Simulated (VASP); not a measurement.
A run of VASP 6.6.1:

INCAR

```
SYSTEM = LiBr
PREC = Accurate
ENCUT = 750
EDIFF = 1E-6
ISMEAR = 0
SIGMA = 0.05
LREAL = .FALSE.
LASPH = .TRUE.
NELM = 120
ALGO = Normal
ISIF = 2
LWAVE = .FALSE.
LCHARG = .TRUE.
GGA = PS
LELF = .TRUE.
LVHAR = .TRUE.
NBANDS = 12
GGA_COMPAT = .FALSE.
```

The input KPOINTS:

```
Automatic mesh
0
G
  8 8 8
  0 0 0
```

File POSCAR:

```
LiBr
1.0
    0.0000000000      2.7445000000      2.7445000000
    2.7445000000      0.0000000000      2.7445000000
    2.7445000000      2.7445000000      0.0000000000
Li Br
1 1
Direct
    0.0000000000      0.0000000000      0.0000000000
    0.5000000000      0.5000000000      0.5000000000
```

Potentials or basis: VASP PAW PBE potentials, release 64 (Li_sv, Br).

Run with:

```sh
$ cat potpaw_PBE.64/Li_sv/POTCAR potpaw_PBE.64/Br/POTCAR > POTCAR
$ mpirun -np 1 vasp_std > vasp.out
```

Hardware: 1 thread of AMD EPYC 7R13 Processor (Zen 3), on a shared host.

Task: Estimate the wall time of this run.

Result: It took 28 s on 1 thread of AMD EPYC 7R13 Processor (Zen 3) (shared host), peak memory 0.18 GiB. Counts: scf iterations 11, k points 29.
